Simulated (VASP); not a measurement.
Crystal: DyMgF.

```xyz
3
Lattice="3.8642 0.0000 0.0000 -1.9321 3.3465 0.0000 0.0000 0.0000 5.4993" Properties=species:S:1:pos:R:3 pbc="T T T"
Dy    1.9321    1.1155    2.7497
Mg    0.0000    0.0000    0.0000
F     0.0000    2.2310    2.7497
```

The cell was generated, and may not be a known phase.

```yaml
Program: VASP 6.6.1
Task: relaxation of cell and atoms
Functional: PBE
Potentials_or_basis: VASP PAW PBE potentials, release 64 (Dy_3, Mg, F), 4f in core
Cutoff: 600 eV
k_mesh: 6 × 6 × 4
Occupations: gaussian, width 0.1 eV
Spin: no spin polarisation
```

At the start: pressure 1.1 GPa; volume 23.70 Å³/atom.

Problem. How do energy, volume and symmetry change on relaxing?

Solution. Over 4 steps the energy falls by 5.7 meV/atom and the volume is 24.59 Å³/atom (+3.8 %); space group P-6m2 (No. 187, to 0.1 Å) before and after.

The path:
```csv
step,energy change (eV),largest force (eV/Å),pressure (GPa),volume (Å³)
1,0.0000,0.0000,1.11,71.11
2,-0.0110,0.0000,0.07,72.81
3,-0.0124,0.0000,-0.47,73.78
4,-0.0170,0.0000,-0.12,73.78
```

Final structure:
```xyz
3
Lattice="3.8679 0.0000 0.0000 -1.9340 3.3497 0.0000 0.0000 0.0000 5.6947" Properties=species:S:1:pos:R:3 pbc="T T T"
Dy    1.9340    1.1166    2.8473
Mg    3.8679    0.0000    0.0000
F     0.0000    2.2331    2.8473
```

Caveat: the run has no spin polarisation.

Run time: the PBE cell relaxation behind this (3 atoms in its input) took 58 s of wall time on one MPI rank of Intel Xeon Platinum 8488C (Sapphire Rapids). Command: `mpirun -np 1 vasp_std > vasp.out`. The host was shared, so the time is rough.
